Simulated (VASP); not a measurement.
# FeAg2TeS4 (I-42m) in VASP: notebook

The runs below take FeAg2TeS4 through single point, with PBE, PBE+U.

All numbers are computed with VASP 6.6.1; they aren't measurements. Logs are shortened: lines on timing, memory, paths and dates and some standing lists are left out, and cuts for length are marked.

### 1 The cell of the first run

Symmetry: I-42m, No. 121, tetragonal system. Conventional cell: a = 5.764 Å, b = 5.764 Å, c = 11.005 Å, α = 90.00°, β = 90.00°, γ = 90.00°. Fe (site symmetry -42m) has 4 S at 2.47 Å within 3.3 Å. Within 3.3 Å of Te (site symmetry -42m) lie 4 S at 2.54 Å. Within 3.2 Å of Ag (site symmetry -4) lie 4 S at 2.42 Å. Within 3.2 Å of S (site symmetry m) lie 2 Ag at 2.42 Å and 1 Fe at 2.47 Å and 1 Te at 2.54 Å.

### 2 Single point, PBE

The input, INCAR:

```
PREC     = Accurate       # precision mode
ENCUT    = 600            # plane-wave cutoff, eV
EDIFF    = 1E-6           # SCF threshold, eV
ISMEAR   = -1             # smearing method
SIGMA    = 0.1            # smearing width, eV
LREAL    = F              # projectors in reciprocal space
LASPH    = T              # aspherical terms in the spheres
NELM     = 120            # most SCF steps
ALGO     = Normal         # electronic algorithm
ISIF     = 2              # what is computed and relaxed
LWAVE    = F              # write WAVECAR
LCHARG   = F              # write CHGCAR
GGA      = PE             # functional
NBANDS   = 40             # bands
GGA_COMPAT= F
```

The input, KPOINTS:

```
Automatic mesh
0
Gamma
  4 4 4
```

The input, POSCAR:

```
FeAg2TeS4
1.0
    0.0000000000      5.7637790000      0.0000000000
    5.7637790000      0.0000000000      0.0000000000
    2.8818890000      2.8818890000     -5.5027020000
Fe Te Ag S
1 1 2 4
Direct
    0.0000000000      0.0000000000      0.0000000000
    0.5000000000      0.5000000000      0.0000000000
    0.2500000000      0.7500000000      0.5000000000
    0.7500000000      0.2500000000      0.5000000000
    0.3770000000      0.3770000000      0.7360000000
    0.6230000000      0.1130000000      0.2640000000
    0.8870000000      0.8870000000      0.7360000000
    0.1130000000      0.6230000000      0.2640000000
```

Potentials or basis: VASP PAW PBE potentials, release 64 (Fe, Te, Ag, S).

On the command line:

```
$ cat potpaw_PBE.64/Fe/POTCAR potpaw_PBE.64/Te/POTCAR potpaw_PBE.64/Ag/POTCAR potpaw_PBE.64/S/POTCAR > POTCAR
$ mpirun -np 1 vasp_std > vasp.out
```

OUTCAR:

```text
PREC = Accurate
   ENCUT = 600
   EDIFF = 1E-6
   ISMEAR = -1
   LREAL = F
   LASPH = T
   NELM = 120
   ISIF = 2
   GGA = PE

 ion  position               nearest neighbor table
   1  0.000  0.000  0.000-   7 2.47   6 2.47   8 2.47   5 2.47
   2  0.500  0.500  0.000-   5 2.54   6 2.54   8 2.54   7 2.54
   3  0.250  0.750  0.500-   8 2.42   7 2.42   5 2.42   6 2.42
   4  0.750  0.250  0.500-   6 2.42   7 2.42   5 2.42   8 2.42
   5  0.377  0.377  0.736-   3 2.42   4 2.42   1 2.47   2 2.54
   6  0.623  0.113  0.264-   4 2.42   3 2.42   1 2.47   2 2.54
   7  0.887  0.887  0.736-   3 2.42   4 2.42   1 2.47   2 2.54
   8  0.113  0.623  0.264-   3 2.42   4 2.42   1 2.47   2 2.54

  LATTYP: Found a body centered tetragonal cell.
 ALAT       =     5.7637790000
 C/A-ratio  =     1.9094076994

  Lattice vectors:

 A1 = (  -2.8818890000,   2.8818900000,   5.5027020000)
 A2 = (   2.8818900000,  -2.8818890000,   5.5027020000)
 A3 = (   2.8818890000,   2.8818890000,  -5.5027020000)

Analysis of symmetry for initial positions (statically):
=====================================================================
 Subroutine PRICEL returns:
 Original cell was already a primitive cell.

 Routine SETGRP: Setting up the symmetry group for a
 body centered tetragonal supercell.

 Subroutine GETGRP returns: Found  8 space group operations
 (whereof  8 operations were pure point group operations)
 out of a pool of 16 trial point group operations.

The static configuration has the point symmetry D_2d.

Analysis of symmetry for dynamics (positions and initial velocities):
=====================================================================
 Subroutine PRICEL returns:
 Original cell was already a primitive cell.

 Routine SETGRP: Setting up the symmetry group for a
 body centered tetragonal supercell.

 Subroutine GETGRP returns: Found  8 space group operations
 (whereof  8 operations were pure point group operations)
 out of a pool of 16 trial point group operations.

The dynamic configuration has the point symmetry D_2d.

 Subroutine INISYM returns: Found  8 space group operations
 (whereof  8 operations are pure point group operations),
[... 95 lines left out ...]
   NELM   =    120;   NELMIN=  2; NELMDL= -5     # of ELM steps
   EDIFF  = 0.1E-05   stopping-criterion for ELM
   LREAL  =      F    real-space projection
   EDIFFG = 0.1E-04   stopping-criterion for IOM
   NSW    =      0    number of steps for IOM
   IBRION =     -1    ionic relax: 0-MD 1-quasi-New 2-CG
   NFREE  =      0    steps in history (QN), initial steepest desc. (CG)
   ISIF   =      2    stress and relaxation
   ISYM   =      2    0-nonsym 1-usesym 2-fastsym
   POTIM  = 0.5000    time-step for ionic-motion
   TEBEG  =    0.0;   TEEND  =   0.0 temperature during run
   PSTRESS=    0.0 pullay stress
   NELECT =      60.0000    total number of electrons
   NUPDOWN=      -1.0000    fix difference up-down
   EMIN   =  10.00;   EMAX   =-10.00  energy-range for DOS
   EFERMI =   0.00;   METHOD = LEGACY
   ISMEAR =    -1;   SIGMA  =   0.10  broadening in eV -4-tet -1-fermi 0-gaus
   EFERMI_NEDOS =   21; number of points for ismear=-14 and -15
   IALGO  =     38    algorithm
   IMIX   =      4    mixing-type and parameters
     AMIX     =   0.40;   BMIX     =  1.00
     AMIX_MAG =   1.60;   BMIX_MAG =  1.00
  volume/ion in A,a.u.               =      22.85       154.20
  Fermi-wavevector in a.u.,A,eV,Ry     =   1.129263  2.133997 17.350619  1.275235
  Thomas-Fermi vector in A             =   2.265956
   LORBIT       =      0    0 simple, 1 ext, 2 COOP (PROOUT), +10 PAW based schemes
   GGA     = PE    functional components
   LHFCALC =     F    Hartree Fock is set to
   AEXX    =    0.0000 exact exchange contribution
   IVDW    =     0    specifies the selected vdW correction
   LEPSILON=     F    determine dielectric tensor
   LRPA    =     F    only Hartree local field effects (RPA)
 non-spin polarized calculation
  energy-cutoff  :      600.00
  volume of cell :      182.81
 maximum number of plane-waves:      6145
 NGX is ok and might be reduce to    48

 number of electron      59.9999995 magnetization

 Free energy of the ion-electron system (eV)
  ---------------------------------------------------
  ext. energy  EPLUGINS =         0.00000000
  ---------------------------------------------------
  free energy    TOTEN  =       -31.25516412 eV

  energy without entropy =      -30.93349364  energy(sigma->0) =      -31.09432888

 E-fermi :   4.8928     XC(G=0):  -9.5025

 val. band max:        4.8874416993   @ k =  -0.2500  -0.2500   0.2500
 cond. band min:       4.9002454691   @ k =   0.0000   0.0000   0.2500
 fundamental gap:      0.0128037699
 Fermi energy:         4.8927543012

 k-point     1 :       0.0000    0.0000    0.0000
  band No.  band energies     occupation
      1     -10.0967      2.00000
      2      -8.3461      2.00000
      3      -8.3461      2.00000
      4      -8.3143      2.00000
      5      -6.1996      2.00000
      6      -1.4648      2.00000
[... 548 lines left out ...]
     39       9.4008      0.00000
     40       9.9375      0.00000

------------------------ aborting loop because EDIFF is reached ----------------------------------------

  FORCE on cell =-STRESS in cart. coord.  units (eV):
  Direction    XX          YY          ZZ          XY          YZ          ZX
  --------------------------------------------------------------------------------------
  -------------------------------------------------------------------------------------
  Total        2.2928734      2.2928734      0.4667211      0.0000000      0.0000000      0.0000000
  in kB       20.0955560     20.0955560      4.0905095      0.0000000      0.0000004      0.0000004
  external PRESSURE =      14.7605405 kB  Pullay stress =       0.0000000 kB

 VOLUME and BASIS-vectors are now :
 -----------------------------------------------------------------------------
  energy-cutoff  :      600.00
  volume of cell :      182.81
      direct lattice vectors                 reciprocal lattice vectors
     0.000000000  5.763779000  0.000000000     0.000000000  0.173497284  0.090864436
     5.763779000  0.000000000  0.000000000     0.173497284  0.000000000  0.090864436
     2.881889000  2.881889000 -5.502702000     0.000000000  0.000000000 -0.181728903

 POSITION                                       TOTAL-FORCE (eV/Angst)
 -----------------------------------------------------------------------------------
      0.00000      0.00000      0.00000         0.000000     -0.000000      0.000000
      2.88189      2.88189      0.00000         0.000000     -0.000000      0.000000
      5.76378      2.88189     -2.75135         0.000000     -0.000000      0.000000
      2.88189      5.76378     -2.75135         0.000000     -0.000000      0.000000
      4.29401      4.29401     -4.04999        -1.275505     -1.275505     -1.523238
      1.41213      4.35165     -1.45271        -1.275505      1.275505      1.523238
      7.23354      7.23354     -4.04999         1.275505      1.275505     -1.523238
      4.35165      1.41213     -1.45271         1.275505     -1.275505      1.523238
 -----------------------------------------------------------------------------------
    total drift:                                0.000003      0.000003     -0.000001

  FREE ENERGIE OF THE ION-ELECTRON SYSTEM (eV)
  ---------------------------------------------------
  free  energy   TOTEN  =       -31.2551641161 eV

  energy  without entropy=      -30.9334936424  energy(sigma->0) =      -31.09432888
```

OSZICAR:

```text
N       E                     dE             d eps       ncg     rms          rms(c)
DAV:   1     0.465346720442E+03    0.46535E+03   -0.28286E+04  1040   0.153E+03
DAV:   2     0.105156947770E+02   -0.45483E+03   -0.43304E+03  1104   0.318E+02
DAV:   3    -0.327957853851E+02   -0.43311E+02   -0.41512E+02  1320   0.103E+02
DAV:   4    -0.345560952845E+02   -0.17603E+01   -0.17461E+01  1224   0.238E+01
[... 13 lines left out ...]
DAV:  18    -0.312552180883E+02    0.79637E-04   -0.10356E-04  1536   0.441E-02    0.126E-01
DAV:  19    -0.312551760084E+02    0.42080E-04   -0.57391E-05  1536   0.402E-02    0.509E-02
DAV:  20    -0.312551693751E+02    0.66333E-05   -0.92631E-06  1200   0.148E-02    0.448E-02
DAV:  21    -0.312551645950E+02    0.47801E-05   -0.81689E-06   824   0.136E-02    0.162E-02
DAV:  22    -0.312551641161E+02    0.47897E-06   -0.20516E-06   848   0.654E-03
   1 F= -.31255164E+02 E0= -.31094329E+02  d E =-.321670E+00
```

stdout:

```text
POSCAR found type information on POSCAR FeTeAgS
 POSCAR found :  4 types and       8 ions
 scaLAPACK will be used
 LDA part: xc-table for (Slater+PW92), standard interpolation
 POSCAR, INCAR and KPOINTS ok, starting setup
 FFT: planning ... GRIDC
 FFT: planning ... GRID_SOFT
 FFT: planning ... GRID
 WAVECAR not read
 entering main loop
```

It took 4.2 min on 1 thread of Intel Xeon 8259CL, shared host; peak memory 0.42 GiB.

What came out:

* Free energy: -31.2552 eV
* Pressure: 1.5 GPa
* Largest force: 2.361 eV/Å
* Band gap on the k mesh: zero (bands 30 and 31 overlap by 0.36 eV)

Forces on the atoms (eV/Å):
```
Fe   0.000  0.000  0.000
Te   0.000  0.000  0.000
Ag   0.000  0.000  0.000
Ag   0.000  0.000  0.000
S   -1.276 -1.276 -1.523
S   -1.276  1.276  1.523
S    1.276  1.276 -1.523
S    1.276 -1.276  1.523
```

Caveat: spin-orbit coupling is left out, which moves the levels of the heavy elements; the run has no spin polarisation; forces of over 1 eV/Å act on the atoms, so gaps and moduli don't describe the material at rest.

### 3 Single point, PBE

The input, INCAR:

```
SYSTEM = FeAg2TeS4
PREC = Accurate ; ENCUT = 600
EDIFF = 1E-6 ; ISMEAR = 1
SIGMA = 0.01 ; LREAL = .FALSE.
LASPH = .TRUE. ; NELM = 120
ALGO = Normal ; ISIF = 2
LWAVE = .FALSE. ; LCHARG = .TRUE.
GGA = PE ; LELF = .TRUE.
LVHAR = .TRUE. ; NBANDS = 40
GGA_COMPAT = .FALSE.
```

The input, KPOINTS:

```
Automatic mesh
0
G
  4 4 4
  0 0 0
```

POSCAR is that of step 2.

Potentials or basis: VASP PAW PBE potentials, release 64 (Fe, Te, Ag, S).

On the command line:

```
$ cat potpaw_PBE.64/Fe/POTCAR potpaw_PBE.64/Te/POTCAR potpaw_PBE.64/Ag/POTCAR potpaw_PBE.64/S/POTCAR > POTCAR
$ mpirun -np 1 vasp_std > vasp.out
```

It took 5.3 min on 1 thread of Intel Xeon 8259CL, shared host; peak memory 0.43 GiB.

The run converged. Its results:

```yaml
Free_energy: -31.0797 eV
Pressure: 1.3 GPa
Largest_force: 2.449 eV/Å
Band_gap_on_the_k_mesh: zero (bands 30 and 31 overlap by 0.35 eV)
```

Forces on the atoms (eV/Å):
```
Fe   0.000  0.000  0.000
Te   0.000  0.000  0.000
Ag   0.000  0.000  0.000
Ag   0.000  0.000  0.000
S   -1.301 -1.301 -1.616
S   -1.301  1.301  1.616
S    1.301  1.301 -1.616
S    1.301 -1.301  1.616
```

Stress tensor (GPa, compression positive):
```
 1.93  0.00  0.00
 0.00  1.93  0.00
 0.00  0.00 -0.10
```

Levels at points of the mesh, in eV from the Fermi level:
| k point | band 27 | band 28 | band 29 | band 30 | band 31 | band 32 | band 33 | band 34 |
| --- | --- | --- | --- | --- | --- | --- | --- | --- |
| (0.00, 0.00, 0.00) | -1.22 | -0.20 | -0.18 | 0.35 | 0.35 | 0.49 | 0.66 | 1.45 |
| (0.50, 0.00, 0.00) | -0.71 | -0.62 | -0.43 | -0.24 | 0.02 | 0.32 | 1.27 | 1.48 |
| (0.50, 0.50, 0.00) | -1.07 | -0.71 | -0.02 | 0.05 | 0.08 | 0.30 | 1.14 | 1.23 |
| (0.00, 0.00, 0.50) | -1.32 | -0.46 | -0.06 | -0.06 | 0.06 | 0.52 | 0.54 | 1.15 |

Caveat: spin-orbit coupling is left out, which moves the levels of the heavy elements; the run has no spin polarisation; forces of over 1 eV/Å act on the atoms, so gaps and moduli don't describe the material at rest.

### 4 Single point, PBE+U

The input, INCAR:

```
SYSTEM = FeAg2TeS4
PREC     = Accurate       ! precision mode
ENCUT    = 600            ! plane-wave cutoff, eV
EDIFF    = 1E-6           ! SCF threshold, eV
ISMEAR   = -1             ! smearing method
SIGMA    = 0.1            ! smearing width, eV
LREAL    = .FALSE.        ! projectors in reciprocal space
LASPH    = .TRUE.         ! aspherical terms in the spheres
NELM     = 200            ! most SCF steps
ALGO     = Normal         ! electronic algorithm
ISIF     = 2              ! what is computed and relaxed
LWAVE    = .FALSE.        ! write WAVECAR
LCHARG   = .FALSE.        ! write CHGCAR
LMAXMIX  = 4              ! l up to which the mixer works
LDAU     = .TRUE.         ! DFT+U
LDAUTYPE = 2            
LDAUL    = -1 -1 2 -1     ! shell
LDAUU    = 0 0 3 0        ! U, eV
LDAUJ    = 0 0 0 0      
LDAUPRINT= 1            
GGA      = PE             ! functional
ISYM     = 0            
NBANDS   = 40             ! bands
GGA_COMPAT= .FALSE.
```

The input, KPOINTS:

```
regular mesh
0
G
  4 4 4
  0 0 0
```

POSCAR is that of step 3.

On the command line:

```
$ cat potpaw_PBE.64/Fe/POTCAR potpaw_PBE.64/Te/POTCAR potpaw_PBE.64/Ag/POTCAR potpaw_PBE.64/S/POTCAR > POTCAR
$ mpirun -np 1 vasp_std > vasp.out
```

Wall time 9.6 min (1 thread of Intel Xeon 8259CL, shared host); peak memory 0.57 GiB.

The run converged. Its results:

- Free energy: -29.3178 eV
- Pressure: 1.4 GPa
- Largest force: 2.374 eV/Å
- Band gap on the k mesh: zero (bands 30 and 31 overlap by 0.33 eV)

Forces on the atoms (eV/Å):
```
Fe   0.000  0.000  0.000
Te   0.000  0.000  0.000
Ag   0.000  0.000  0.000
Ag   0.000  0.000  0.000
S   -1.238 -1.238 -1.602
S   -1.239  1.238  1.602
S    1.239  1.239 -1.602
S    1.238 -1.239  1.602
```

Stress tensor (GPa, compression positive):
```
1.96 0.00 0.00
0.00 1.96 0.00
0.00 0.00 0.35
```

Levels at points of the mesh, in eV from the Fermi level:
| k point | band 28 | band 29 | band 30 | band 31 | band 32 | band 33 |
| --- | --- | --- | --- | --- | --- | --- |
| (0.00, 0.00, 0.00) | -0.21 | -0.18 | 0.31 | 0.31 | 0.42 | 0.67 |
| (0.50, 0.00, 0.00) | -0.64 | -0.44 | -0.27 | 0.01 | 0.31 | 1.31 |
| (0.00, 0.50, 0.50) | -0.64 | -0.44 | -0.27 | 0.01 | 0.31 | 1.31 |
| (0.50, 0.00, 0.50) | -0.64 | -0.44 | -0.27 | 0.01 | 0.31 | 1.31 |
| (0.00, 0.50, 0.00) | -0.64 | -0.44 | -0.27 | 0.01 | 0.31 | 1.31 |
| (0.50, 0.50, 0.00) | -0.72 | -0.05 | 0.04 | 0.07 | 0.27 | 1.16 |
| (0.50, 0.50, 0.50) | -0.72 | -0.05 | 0.04 | 0.07 | 0.27 | 1.16 |
| (0.00, 0.00, 0.50) | -0.48 | -0.07 | -0.07 | 0.04 | 0.50 | 0.56 |

Eigenvalues of the final occupation matrices:
```tsv
site	spin	trace	eigenvalues
site 3 d	1	4.69	0.93 0.94 0.94 0.94 0.94
site 3 d	2	4.69	0.93 0.94 0.94 0.94 0.94
site 4 d	1	4.69	0.93 0.94 0.94 0.94 0.94
site 4 d	2	4.69	0.93 0.94 0.94 0.94 0.94
```

Caveat: spin-orbit coupling is left out, which moves the levels of the heavy elements; the run has no spin polarisation; U without spin polarisation on a metal has little footing; forces of over 1 eV/Å act on the atoms, so gaps and moduli don't describe the material at rest. Spin polarisation is off, so any magnetic state and its effect on volume and gap are missing.

### 5 Overview

```tsv
level	U	smearing	gap on the mesh (eV)	pressure (GPa)	largest force (eV/Å)
PBE	-	fermi-dirac 0.1 eV	none	1.5	2.36
PBE	-	methfessel-paxton 0.01 eV	none	1.3	2.45
PBE+U	Ag d U = 3.0 eV	fermi-dirac 0.1 eV	none	1.4	2.37
```

Alike in all rows: task single point; potentials or basis VASP PAW PBE potentials, release 64 (Fe, Te, Ag, S); no spin polarisation; cell as given; k mesh 4 × 4 × 4; cutoff (eV) 600.

Caveats: spin-orbit coupling is left out, which moves the levels of the heavy elements; the run has no spin polarisation; forces of over 1 eV/Å act on the atoms, so gaps and moduli don't describe the material at rest; U without spin polarisation on a metal has little footing (at least some runs).

Absolute energies hang on the potentials; compare differences alone.

The gap in the log of VASP goes by the Fermi energy; the results here count the filled bands.